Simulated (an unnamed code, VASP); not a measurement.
# MgH: VASP beside the unnamed code

```
CELL_PARAMETERS angstrom
3.39172 0.00000 0.00000
0.00000 3.39172 0.00000
0.00000 0.00000 4.44312
ATOMIC_POSITIONS crystal
Mg 0.00000 0.50000 0.00000
Mg 0.50000 0.00000 0.50000
H 0.50000 0.50000 0.25000
H 0.50000 0.50000 0.75000
```

Change from the starting cell: ordered vacancies on the anion sites of fluorite (P4_2/mmc, No. 131).

Alike in both runs: functional PBE; k mesh 4 × 4 × 4; occupations gaussian, width 0.1 eV; no spin polarisation.

The unnamed code relaxed the structure, and its values are those at the end. VASP's run is a single point on that final structure, the one shown.

|  | VASP | unnamed code |
| --- | --- | --- |
| version | VASP 6.6.1 | unnamed code |
| potentials or method | VASP PAW PBE potentials, release 64 (Mg, H) | scalar-relativistic, plane waves, PAW |
| plane-wave cutoff (eV) | 520 | 420 |
| valence electrons in the cell | 6 | 22 |

The unnamed code gave:

```
gap on the k mesh at the Fermi level (eV) : none
pressure (GPa)                            : -0.1
```

Q: What did VASP give for the same quantities?

A: gap on the k mesh at the Fermi level (eV): none; pressure (GPa): -0.3.

A gap of «none» marks a metal or a gap that the smearing closes. VASP's potentials hold 6 valence electrons a cell and the unnamed code's 22, so a difference there can come from the potentials and not from the codes.

The k mesh is coarse, so the values compare programs but aren't converged.

Run times:

- unnamed code: 11 s of wall time on 1 thread of an Arm Neoverse V1, started by `dft run input.yaml --threads 1 --pin off --max-ram 2048MiB --backend cpu --events-out ev --progress --plain --runs-dir out`.

Each run was timed once on a shared host, so it is rough. The unnamed code's time covers its whole relaxation, of 8 steps. The unnamed code was a development build. These times show the scale of the cost.
